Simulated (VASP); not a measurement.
# ScSn7O15 (a cell with a defect) in VASP: notebook

The runs below take ScSn7O15 (a cell with a defect) through single point, with PBE.

All numbers are computed with VASP 6.6.1; they aren't measurements. Logs are shortened: lines on timing, memory, paths and dates and some standing lists are left out, and cuts for length are marked.

## Step 1: The cell of the first run

The cell holds a defect, 23 atoms: a = 6.827 Å, b = 6.827 Å, c = 6.476 Å, α = 90.00°, β = 90.00°, γ = 90.00°.

## Step 2: Single point, PBE

Input file INCAR:

```
SYSTEM = ScSn7O15
PREC = Accurate
ENCUT = 520
EDIFF = 1E-6
ISMEAR = -1
SIGMA = 0.01
LREAL = .FALSE.
LASPH = .TRUE.
NELM = 120
ALGO = Normal
ISIF = 2
LWAVE = .FALSE.
LCHARG = .FALSE.
GGA = PE
NBANDS = 116
NELECT = 200.0
GGA_COMPAT = .FALSE.
```

Input file KPOINTS:

```
Automatic mesh
0
G
  1 1 1
  0 0 0
```

Input file POSCAR:

```
ScSn7O15
1.0
    4.8274600320      4.8274600320      0.0000000000
   -4.8274600320      4.8274600320      0.0000000000
    0.0000000000      0.0000000000      6.4759066843
Sn O Sc
7 15 1
Direct
   -0.0345538210      0.4997321125      0.2731816029
    0.5038083216     -0.0006018279      0.2478409379
    0.0032966593      0.0003533950      0.0009162944
    0.4925903381      0.4996810438     -0.0026025386
    0.0019410653      0.5010133411      0.7562133273
    0.5054500974     -0.0012561145      0.7496929186
    0.0049287393      0.0000176842      0.4987412990
    0.0045674082      0.8087300166      0.2507007671
    0.5075155341      0.3042783945      0.2484484369
    0.0027867343      0.1910295804      0.2505527736
    0.5081987867      0.6948280232      0.2481490940
    0.3090742310      0.0001016120     -0.0019752617
    0.8010986896      0.5015149777     -0.0054189857
    0.1843526626      0.4987962676      0.0111468463
    0.6987531431     -0.0015123006     -0.0008838085
    0.0013954754      0.8089264978      0.7496392057
    0.5084720849      0.3042341424      0.7482013990
   -0.0006092770      0.1926841559      0.7483988777
    0.5067669207      0.6939025091      0.7466828296
    0.3103214547      0.0018191575      0.4996119056
    0.1927777561      0.5018063408      0.5077937716
    0.6981746885     -0.0020536739      0.4985868008
    0.4796370723      0.4976983040      0.4951910942
```

Potentials or basis: VASP PAW PBE potentials, release 64 (Sn_d, O, Sc_sv).

The run is started by

```console
cat potpaw_PBE.64/Sn_d/POTCAR potpaw_PBE.64/O/POTCAR potpaw_PBE.64/Sc_sv/POTCAR > POTCAR
mpirun -np 1 vasp_gam > vasp.out
```

OUTCAR:

```text
SYSTEM = ScSn7O15
   PREC = Accurate
   ENCUT = 520
   EDIFF = 1E-6
   ISMEAR = -1
   LREAL = .FALSE.
   LASPH = .TRUE.
   NELM = 120
   ISIF = 2
   GGA = PE
   NELECT = 200.0

 ion  position               nearest neighbor table
   1  0.965  0.500  0.273-  13 2.12  10 2.13   8 2.13  21 2.17  14 2.26   5 3.14   5 3.36   4 3.69
                             7 3.72   7 3.72
   2  0.504  0.999  0.248-  11 2.08   9 2.08  15 2.09  12 2.09  22 2.10  20 2.10   6 3.23   6 3.25

   3  0.003  0.000  0.001-  10 2.08  15 2.08   8 2.08  16 2.09  12 2.09  18 2.10   7 3.22   7 3.25

   4  0.493  0.500  0.997-  17 2.10  19 2.10  11 2.10   9 2.11  14 2.11  13 2.11  23 3.22  23 3.25
                             1 3.69   5 3.70
   5  0.002  0.501  0.756-  13 2.06  14 2.07  21 2.07  16 2.10  18 2.11   1 3.14   1 3.36   4 3.70

   6  0.505  0.999  0.750-  19 2.08  17 2.09  15 2.09  22 2.09  12 2.09  20 2.10   2 3.23   2 3.25

   7  0.005  0.000  0.499-  10 2.07   8 2.07  16 2.08  18 2.08  20 2.08  22 2.09   3 3.22   3 3.25
                             1 3.72   1 3.72
   8  0.005  0.809  0.251-   7 2.07   3 2.08   1 2.13
   9  0.508  0.304  0.248-   2 2.08  23 2.08   4 2.11
  10  0.003  0.191  0.251-   7 2.07   3 2.08   1 2.13
  11  0.508  0.695  0.248-   2 2.08  23 2.10   4 2.10
  12  0.309  0.000  0.998-   3 2.09   6 2.09   2 2.09
  13  0.801  0.502  0.995-   5 2.06   4 2.11   1 2.12
  14  0.184  0.499  0.011-   5 2.07   4 2.11   1 2.26
  15  0.699  0.998  0.999-   3 2.08   6 2.09   2 2.09
  16  0.001  0.809  0.750-   7 2.08   3 2.09   5 2.10
  17  0.508  0.304  0.748-   6 2.09   4 2.10  23 2.11
  18  0.999  0.193  0.748-   7 2.08   3 2.10   5 2.11
  19  0.507  0.694  0.747-   6 2.08   4 2.10  23 2.12
  20  0.310  0.002  0.500-   7 2.08   6 2.10   2 2.10
  21  0.193  0.502  0.508-  23 1.96   5 2.07   1 2.17
  22  0.698  0.998  0.499-   6 2.09   7 2.09   2 2.10
  23  0.480  0.498  0.495-  21 1.96   9 2.08  11 2.10  17 2.11  19 2.12   4 3.22   4 3.25

  LATTYP: Found a simple tetragonal cell.
 ALAT       =     6.8270594491
 C/A-ratio  =     0.9485645661

  Lattice vectors:

 A1 = (   4.8274600320,   4.8274600320,   0.0000000000)
 A2 = (  -4.8274600320,   4.8274600320,   0.0000000000)
 A3 = (   0.0000000000,   0.0000000000,   6.4759066843)

Analysis of symmetry for initial positions (statically):
=====================================================================
 Subroutine PRICEL returns:
 Original cell was already a primitive cell.

 Routine SETGRP: Setting up the symmetry group for a
 simple tetragonal supercell.

 Subroutine GETGRP returns: Found  1 space group operations
 (whereof  1 operations were pure point group operations)
 out of a pool of 16 trial point group operations.

The static configuration has the point symmetry C_1 .

Analysis of symmetry for dynamics (positions and initial velocities):
=====================================================================
 Subroutine PRICEL returns:
 Original cell was already a primitive cell.

 Routine SETGRP: Setting up the symmetry group for a
 simple tetragonal supercell.

 Subroutine GETGRP returns: Found  1 space group operations
 (whereof  1 operations were pure point group operations)
 out of a pool of 16 trial point group operations.

The dynamic configuration has the point symmetry C_1 .

 Subroutine INISYM returns: Found  1 space group operations
 (whereof  1 operations are pure point group operations),
 and found     1 'primitive' translations

----------------------------------------------------------------------------------------

                                     Primitive cell

  volume of cell :     301.8339

  direct lattice vectors                    reciprocal lattice vectors
     4.827460032  4.827460032  0.000000000     0.103574136  0.103574136  0.000000000
    -4.827460032  4.827460032  0.000000000    -0.103574136  0.103574136  0.000000000
     0.000000000  0.000000000  6.475906684     0.000000000  0.000000000  0.154418531

  length of vectors
     6.827059449  6.827059449  6.475906684     0.146475947  0.146475947  0.154418531

  position of ions in fractional coordinates (direct lattice)
     0.965446179  0.499732112  0.273181603
     0.503808322  0.999398172  0.247840938
     0.003296659  0.000353395  0.000916294
     0.492590338  0.499681044  0.997397461
     0.001941065  0.501013341  0.756213327
     0.505450097  0.998743885  0.749692919
[... 15 lines left out ...]
     0.698174689  0.997946326  0.498586801
     0.479637072  0.497698304  0.495191094

  ion indices of the primitive-cell ions
   primitive index   ion index
                 1           1
                 2           2
                 3           3
                 4           4
                 5           5
                 6           6
[... 15 lines left out ...]
                22          22
                23          23

----------------------------------------------------------------------------------------

 KPOINTS: Automatic mesh

Automatic generation of k-mesh.
 Grid dimensions read from file:
 generate k-points for:    1    1    1

 Generating k-lattice:

  Cartesian coordinates                     Fractional coordinates (reciprocal lattice)
     0.103574136  0.103574136  0.000000000     1.000000000  0.000000000  0.000000000
    -0.103574136  0.103574136  0.000000000     0.000000000  1.000000000  0.000000000
     0.000000000  0.000000000  0.154418531     0.000000000  0.000000000  1.000000000

  Length of vectors
     0.146475947  0.146475947  0.154418531

  Shift w.r.t. Gamma in fractional coordinates (k-lattice)
     0.000000000  0.000000000  0.000000000

 Subroutine IBZKPT returns following result:
 ===========================================

 Found      1 irreducible k-points:

 Following reciprocal coordinates:
            Coordinates               Weight
  0.000000  0.000000  0.000000      1.000000
   k-points           NKPTS =      1   k-points in BZ     NKDIM =      1   number of bands    NBANDS=    116
   number of dos      NEDOS =    301   number of ions     NIONS =     23
   total plane-waves  NPLWV = 139968
   dimension x,y,z NGX =    54 NGY =   54 NGZ =   48
   dimension x,y,z NGXF=   108 NGYF=  108 NGZF=   96
   ions per type =               7  15   1
   NGX,Y,Z   is equivalent  to a cutoff of  13.15, 13.15, 12.32 a.u.
   NGXF,Y,Z  is equivalent  to a cutoff of  26.30, 26.30, 24.64 a.u.
 SYSTEM =  ScSn7O15
   PREC   = accura    normal or accurate (medium, high low for compatibility)
   ISTART =      0    job   : 0-new  1-cont  2-samecut
   ICHARG =      2    charge: 1-file 2-atom 10-const
   ISPIN  =      1    spin polarized calculation?
   LNONCOLLINEAR =      F non collinear calculations
   LSORBIT =      F    spin-orbit coupling
   LASPH  =      T    aspherical Exc in radial PAW
   ENCUT  =  520.0 eV  38.22 Ry    6.18 a.u.  12.69 12.69 12.04*2*pi/ulx,y,z
   NELM   =    120;   NELMIN=  2; NELMDL= -5     # of ELM steps
   EDIFF  = 0.1E-05   stopping-criterion for ELM
   LREAL  =      F    real-space projection
   EDIFFG = 0.1E-04   stopping-criterion for IOM
   NSW    =      0    number of steps for IOM
   IBRION =     -1    ionic relax: 0-MD 1-quasi-New 2-CG
   NFREE  =      0    steps in history (QN), initial steepest desc. (CG)
   ISIF   =      2    stress and relaxation
   ISYM   =      2    0-nonsym 1-usesym 2-fastsym
   POTIM  = 0.5000    time-step for ionic-motion
   TEBEG  =    0.0;   TEEND  =   0.0 temperature during run
   PSTRESS=    0.0 pullay stress
   NELECT =     200.0000    total number of electrons
   NUPDOWN=      -1.0000    fix difference up-down
   EMIN   =  10.00;   EMAX   =-10.00  energy-range for DOS
   EFERMI =   0.00;   METHOD = LEGACY
   ISMEAR =    -1;   SIGMA  =   0.01  broadening in eV -4-tet -1-fermi 0-gaus
   EFERMI_NEDOS =   21; number of points for ismear=-14 and -15
   IALGO  =     38    algorithm
   IMIX   =      4    mixing-type and parameters
     AMIX     =   0.40;   BMIX     =  1.00
     AMIX_MAG =   1.60;   BMIX_MAG =  1.00
  volume/ion in A,a.u.               =      13.12        88.56
  Fermi-wavevector in a.u.,A,eV,Ry     =   1.427235  2.697083 27.715067  2.037000
  Thomas-Fermi vector in A             =   2.547426
   LORBIT       =      0    0 simple, 1 ext, 2 COOP (PROOUT), +10 PAW based schemes
   GGA     = PE    functional components
   LHFCALC =     F    Hartree Fock is set to
   AEXX    =    0.0000 exact exchange contribution
   IVDW    =     0    specifies the selected vdW correction
   LEPSILON=     F    determine dielectric tensor
   LRPA    =     F    only Hartree local field effects (RPA)
 non-spin polarized calculation
  energy-cutoff  :      520.00
  volume of cell :      301.83
 maximum number of plane-waves:      4061
 NGX is ok and might be reduce to    50

 number of electron     200.0000005 magnetization

 Free energy of the ion-electron system (eV)
  ---------------------------------------------------
  ext. energy  EPLUGINS =         0.00000000
  ---------------------------------------------------
  free energy    TOTEN  =      -140.53867857 eV

  energy without entropy =     -140.53867857  energy(sigma->0) =     -140.53867857

 E-fermi :   5.3795     XC(G=0): -10.7955

 val. band max:        4.9869660811   @ k =   0.0000   0.0000   0.0000
 cond. band min:       7.1533870024   @ k =   0.0000   0.0000   0.0000
 fundamental gap:      2.1664209213
 Fermi energy:         5.3794663534

 k-point     1 :       0.0000    0.0000    0.0000
  band No.  band energies     occupation
      1     -42.5381      2.00000
      2     -21.3596      2.00000
      3     -21.2532      2.00000
      4     -21.2298      2.00000
      5     -16.0645      2.00000
      6     -15.9864      2.00000
[... 104 lines left out ...]
    111      11.3441      0.00000
    112      11.4934      0.00000
 [bands above 112 left out]

------------------------ aborting loop because EDIFF is reached ----------------------------------------

  FORCE on cell =-STRESS in cart. coord.  units (eV):
  Direction    XX          YY          ZZ          XY          YZ          ZX
  --------------------------------------------------------------------------------------
  -------------------------------------------------------------------------------------
  Total       16.5372946     16.6752352     12.5392932      0.2462891      1.0451713      0.8061316
  in kB       87.7823282     88.5145365     66.5603642      1.3073377      5.5479188      4.2790621
  external PRESSURE =      80.9524096 kB  Pullay stress =       0.0000000 kB

 VOLUME and BASIS-vectors are now :
 -----------------------------------------------------------------------------
  energy-cutoff  :      520.00
  volume of cell :      301.83
      direct lattice vectors                 reciprocal lattice vectors
     4.827460032  4.827460032  0.000000000     0.103574136  0.103574136  0.000000000
    -4.827460032  4.827460032  0.000000000    -0.103574136  0.103574136  0.000000000
     0.000000000  0.000000000  6.475906684     0.000000000  0.000000000  0.154418531

 POSITION                                       TOTAL-FORCE (eV/Angst)
 -----------------------------------------------------------------------------------
      2.24822      7.07309      1.76910         0.453949      0.533064     -1.010975
     -2.39244      7.25667      1.60499        -0.092112     -0.128653     -0.030029
      0.01421      0.01762      0.00593         0.044721      0.056697     -0.189666
     -0.03423      4.79015      6.45905        -0.158550     -0.137749     -0.067714
     -2.40925      2.42799      4.89717         0.133364      0.064464      0.589198
     -2.38136      7.26144      4.85494        -0.117265     -0.080064      0.019081
[... 15 lines left out ...]
     -1.44714      8.18796      3.22880         0.039996      0.066732     -0.034874
     -0.08719      4.71805      3.20681         0.010163      0.125672      0.338568
 -----------------------------------------------------------------------------------
    total drift:                               -0.001571     -0.001115     -0.001403

  FREE ENERGIE OF THE ION-ELECTRON SYSTEM (eV)
  ---------------------------------------------------
  free  energy   TOTEN  =      -140.5386785737 eV

  energy  without entropy=     -140.5386785737  energy(sigma->0) =     -140.53867857
```

Run time: 66 s. Hardware: 1 thread of Intel Xeon 8481C, shared host; peak memory 0.33 GiB.

What came out:

```yaml
Free_energy: -140.5387 eV
Largest_force: 1.230 eV/Å
```

Forces in eV/Å, atoms in the order of the input:
```
Sn   0.454  0.533 -1.011
Sn  -0.092 -0.129 -0.030
Sn   0.045  0.057 -0.190
Sn  -0.159 -0.138 -0.068
Sn   0.133  0.064  0.589
Sn  -0.117 -0.080  0.019
Sn   0.074  0.065  0.152
O    0.146 -0.485  0.286
O   -0.083  0.387 -0.326
O   -0.513  0.178  0.301
O    0.405 -0.160 -0.247
O   -0.092 -0.100  0.014
O    0.178  0.137  0.263
O   -0.082 -0.070  0.048
O    0.122  0.148  0.055
O    0.211 -0.292 -0.220
O   -0.221  0.278  0.219
O   -0.259  0.185 -0.156
O    0.279 -0.203  0.269
O    0.040  0.027 -0.034
O   -0.519 -0.595 -0.238
O    0.040  0.067 -0.035
Sc   0.010  0.126  0.339
```

Levels at points of the mesh, in eV from the Fermi level:
| k point | band 98 | band 99 | band 100 | band 101 | band 102 | band 103 |
| --- | --- | --- | --- | --- | --- | --- |
| (0.00, 0.00, 0.00) | -0.99 | -0.73 | -0.39 | 1.77 | 2.60 | 3.26 |

Caveat: the k points lie up to 0.97 Å⁻¹ apart, too coarse for converged energies, forces and pressures; the cell carries a net charge on a neutralising background, which shifts energy and pressure; the cell is charged against a uniform background, so pressure and absolute levels hang on convention; spin-orbit coupling is left out, which moves the levels of the heavy elements.

## Step 3: Single point, PBE

Input file INCAR:

```
  PREC = Accurate
  ENCUT = 520
  EDIFF = 1E-6
  ISMEAR = 0
  SIGMA = 0.01
  LREAL = False
  LASPH = True
  NELM = 120
  ALGO = Normal
  ISIF = 2
  LWAVE = False
  LCHARG = False
  GGA = PE
  NBANDS = 116
  NELECT = 200.0
  GGA_COMPAT = False
```

Input file KPOINTS:

```
Automatic mesh
0
Gamma
  1 1 1
  0.25 0.25 0.25
```

POSCAR: that of step 2 with these lines changed.

```diff
@@ -2,5 +2,5 @@
 1.0
-    4.8274600320      4.8274600320      0.0000000000
-   -4.8274600320      4.8274600320      0.0000000000
-    0.0000000000      0.0000000000      6.4759066843
+    4.8274600300      4.8274600300      0.0000000000
+   -4.8274600300      4.8274600300      0.0000000000
+    0.0000000000      0.0000000000      6.4759066800
 Sn O Sc
```

Potentials or basis: VASP PAW PBE potentials, release 64 (Sn_d, O, Sc_sv).

The run is started by

```console
cat potpaw_PBE.64/Sn_d/POTCAR potpaw_PBE.64/O/POTCAR potpaw_PBE.64/Sc_sv/POTCAR > POTCAR
mpirun -np 1 vasp_std > vasp.out
```

It took 3.8 min on 1 thread of Intel Xeon (Emerald Rapids), shared host; peak memory 0.4 GiB.

The run converged. Its results:

```
Free energy   : -140.9976 eV
Largest force : 0.292 eV/Å
```

Forces on the atoms (eV/Å):
```
Sn  -0.034  0.047  0.027
Sn   0.015 -0.023 -0.020
Sn   0.010  0.028  0.000
Sn  -0.029 -0.003 -0.022
Sn  -0.007 -0.076 -0.064
Sn  -0.025  0.011  0.009
Sn   0.002 -0.009  0.000
O    0.000 -0.010 -0.025
O    0.090  0.010 -0.075
O   -0.032  0.028 -0.010
O    0.024  0.000  0.003
O   -0.012 -0.016 -0.007
O   -0.021 -0.057  0.031
O    0.012  0.036  0.023
O   -0.005  0.023  0.025
O    0.032 -0.035 -0.049
O   -0.009 -0.032 -0.041
O    0.012  0.001  0.020
O   -0.022  0.007  0.014
O    0.013 -0.017 -0.002
O    0.002 -0.066 -0.102
O   -0.003  0.039 -0.006
Sc  -0.013  0.114  0.269
```

Levels at points of the mesh, in eV from the Fermi level:
```tsv
k point	band 97	band 98	band 99	band 100	band 101	band 102	band 103	band 104
(0.25, 0.25, 0.25)	-1.72	-1.71	-1.37	-0.13	1.81	2.37	3.08	3.50
```

Caveat: the cell carries a net charge on a neutralising background, which shifts energy and pressure; the cell is charged against a uniform background, so pressure and absolute levels hang on convention; spin-orbit coupling is left out, which moves the levels of the heavy elements.
